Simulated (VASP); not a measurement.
Write the native input for VASP 6.6.1 that does the following.

* Task: single point
* Functional: PBE
* Potentials or basis: VASP PAW PBE potentials, release 64 (Ru_pv, Al)
* Cutoff: 520 eV
* k mesh: 10 × 8 × 1
* Occupations: methfessel-paxton, width 0.1 eV
* Spin: no spin polarisation
* Dipole correction: yes
* Further INCAR settings: ALGO = Normal; EDIFF = 1e-07; NBANDS = 63

The structure of AlRu lies in POSCAR:

```
AlRu
1.0
    4.2479899936      0.0000000000      0.0000000000
    0.0000000000      5.2027039355      0.0000000000
    0.0000000000      0.0000000000     27.9232938957
Ru Al
6 6
Direct
    0.0000000000     -0.0158064356      0.3960699205
    0.5000000000      0.6906867099      0.4306329514
    0.0000000000      0.3299732409      0.4792828799
    0.5000000000      0.0033605231      0.5207172151
    0.0000000000      0.6426466799      0.5693671249
    0.5000000000      0.3491394172      0.6039301815
    0.0000000000      0.4787214434      0.3939363329
    0.5000000000      0.1881018169      0.4334904460
    0.0000000000      0.8255788449      0.4816428992
    0.5000000000      0.5077549711      0.5183572712
    0.0000000000      0.1452317985      0.5665096347
    0.5000000000      0.8546109897      0.6060636671
```

One way to write it, as run:

INCAR

```
SYSTEM = AlRu
PREC     = Accurate       ! precision mode
ENCUT    = 520            ! plane-wave cutoff, eV
EDIFF    = 1E-7           ! SCF threshold, eV
ISMEAR   = 1              ! smearing method
SIGMA    = 0.1            ! smearing width, eV
LREAL    = .False.        ! projectors in reciprocal space
LASPH    = .True.         ! aspherical terms in the spheres
NELM     = 100            ! most SCF steps
ALGO     = Normal         ! electronic algorithm
ISIF     = 2              ! what is computed and relaxed
LWAVE    = .False.        ! write WAVECAR
LCHARG   = .False.        ! write CHGCAR
LDIPOL   = .True.       
IDIPOL   = 3            
DIPOL    = 0.5 0.5 0.500
GGA      = PE             ! functional
NBANDS   = 63             ! bands
```

KPOINTS

```
Automatic mesh
0
Gamma
  10 8 1
  0 0 0
```

Potentials or basis: VASP PAW PBE potentials, release 64 (Ru_pv, Al).

The run is started by

```sh
$ cat potpaw_PBE.64/Ru_pv/POTCAR potpaw_PBE.64/Al/POTCAR > POTCAR
$ mpirun -np 1 vasp_std > vasp.out
```

It gave:

| Property | Result |
| --- | --- |
| Largest force | 0.010 eV/Å |
| Band gap on the k mesh | zero (bands 51 and 52 overlap by 0.39 eV) |

Wall time 26 min on 1 thread of AMD EPYC 9R45 96-Core Processor (Zen 5) (shared host), peak memory 1.1 GiB.
